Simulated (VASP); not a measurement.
Write the native input for VASP 6.6.1 that does the following.

```
Task                   : single point
Functional             : PBE
Potentials or basis    : VASP PAW PBE potentials, release 64 (C)
Cutoff                 : 520 eV
k mesh                 : 18 × 18 × 6
Occupations            : gaussian, width 0.15 eV
Spin                   : no spin polarisation
Dipole correction      : no
Further INCAR settings : ALGO = Normal; EDIFF = 1e-07; NBANDS = 16
```

The structure of C lies in POSCAR:

```
C
1.0
    1.2908711330     -2.1360444485      0.0000000000
    1.2908711330      2.1360444485      0.0000000000
    0.0000000000      0.0000000000      8.7070207245
C
4
Direct
    0.0833329406      0.9166670594      0.7503043452
    0.5833329406      0.4166670594      0.2496956548
    0.9166670594      0.0833329406      0.2496956548
    0.4166670594      0.5833329406      0.7503043452
```

This cell differs from its parent crystal: normal strain along x +0.0467, normal strain along y +0.0000.

The input as run:

INCAR

```
PREC = Accurate
ENCUT = 520
EDIFF = 1E-7
ISMEAR = 0
SIGMA = 0.15
LREAL = F
LASPH = T
NELM = 60
ALGO = Normal
ISIF = 2
LWAVE = F
LCHARG = F
GGA = PE
NBANDS = 16
```

KPOINTS

```
Automatic mesh
0
Gamma
  18 18 6
```

Potentials or basis: VASP PAW PBE potentials, release 64 (C).

Run with:

```bash
$ cat potpaw_PBE.64/C/POTCAR > POTCAR
$ mpirun -np 1 vasp_std > vasp.out
```

It gave:

The pressure is -12.5 GPa and the largest force is 0.300 eV/Å.

Caveat: the cell differs from its parent crystal (normal strain along x +0.0467, normal strain along y +0.0000); the stress differs along the axes, from -33 to -0 GPa; this functional lacks dispersion, which binds layers or chains, so the pressure and a relaxed spacing across them are unreliable.

It took 100 s on 1 thread of Intel(R) Xeon(R) 6975P-C (Granite Rapids), with other jobs on the host, peak memory 0.32 GiB.
